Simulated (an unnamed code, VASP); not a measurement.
**Two plane-wave programs on Ga3B2As**

File INCAR:

```
  PREC = Accurate
  ENCUT = 600
  EDIFF = 1E-7
  ISMEAR = 0
  SIGMA = 0.1
  LREAL = F
  LASPH = T
  NELM = 60
  ALGO = Normal
  ISIF = 3
  LWAVE = F
  LCHARG = F
  GGA = PE
  IBRION = 2
  NSW = 90
  EDIFFG = -0.04
```

KPOINTS

```
Automatic mesh
0
Gamma
  6 6 2
```

The input POSCAR:

```
Ga3B2As
1.0
    3.3061947300      0.0000000000      0.0000000000
    0.0000000000      3.3061947300      0.0000000000
    0.0000000000      0.0000000000     10.4691109100
Ga B As
3 2 1
Direct
    0.5000000000      0.5000000000      0.1787200000
    0.5000000000      0.5000000000      0.5000000000
    0.5000000000      0.5000000000      0.8212800000
    0.0000000000      0.0000000000      0.3334420000
    0.0000000000      0.0000000000      0.6665580000
    0.0000000000      0.0000000000      0.0000000000
```

Input for the unnamed code:

```yaml
crystal:
  lattice:
    - [3.30619473, 0.0, 0.0]
    - [0.0, 3.30619473, 0.0]
    - [0.0, 0.0, 10.46911091]
  atoms:
    - { symbol: Ga, position: [0.5, 0.5, 0.17872] }
    - { symbol: Ga, position: [0.5, 0.5, 0.5] }
    - { symbol: Ga, position: [0.5, 0.5, 0.82128] }
    - { symbol: B, position: [0.0, 0.0, 0.333442] }
    - { symbol: B, position: [0.0, 0.0, 0.666558] }
    - { symbol: As, position: [0.0, 0.0, 0.0] }
basis:
  ecutwfc: 420
kpoints:
  mp_grid: { grid: [6, 6, 2] }
hamiltonian:
  xc: pbe
scf:
  occupations: { method: gaussian, width: 0.1 }
  lower_state_search: "off"
output:
  forces: true
  stress: true
  eigenvalues: true
relax:
  adjacent_minimum: "off"
  f_tol: 0.04
  max_steps: 70
  cell: { stress_tol: 0.4 }
```

Change from the starting cell: species swapped into the Pr3MgAl2 type (P4/mmm, No. 123).

Alike in both runs: task relaxation of cell and atoms; functional PBE; k mesh 6 × 6 × 2; occupations gaussian, width 0.1 eV; no spin polarisation.

|  | VASP | unnamed code |
| --- | --- | --- |
| version | VASP 6.6.1 | unnamed code |
| potentials or method | VASP PAW PBE potentials, release 64 (Ga_d, B, As), cutoff 600 eV | scalar-relativistic, plane waves, PAW |
| valence electrons in the cell | 50 | 60 |

The unnamed code gave:

* gap on the k mesh at the Fermi level, each at its own relaxed structure (eV): none
* relaxed volume (Å³/atom): 14.88
* relaxed cell length with the largest relative difference (Å): 8.618

What did VASP give for the same quantities?

gap on the k mesh at the Fermi level, each at its own relaxed structure (eV): none; relaxed volume (Å³/atom): 14.87; relaxed cell length with the largest relative difference (Å): 8.871.

A gap of «none» marks a metal or a gap that the smearing closes. VASP's potentials hold 50 valence electrons a cell and the unnamed code's 60, so a difference there can come from the potentials and not from the codes.

Noted on VASP's run: the volume moved by over 15 %.

Time and hardware:

|  | unnamed code | VASP |
| --- | --- | --- |
| wall time | 118 s | not given |
| run on | 1 thread | 1 core |
| processor | Intel Xeon at 2.7 GHz | Intel Xeon 6975P-C (Granite Rapids) |
| launch command | `dft run input.yaml --threads 1 --pin off --max-ram 2560MiB --backend cpu --events-out ev --progress --plain --runs-dir out` | `mpirun -np 1 vasp_std > vasp.out` |

Each time is that of a single run on a shared host, so it is rough. The unnamed code's time covers its whole relaxation, of 18 steps. The unnamed code was a development build.
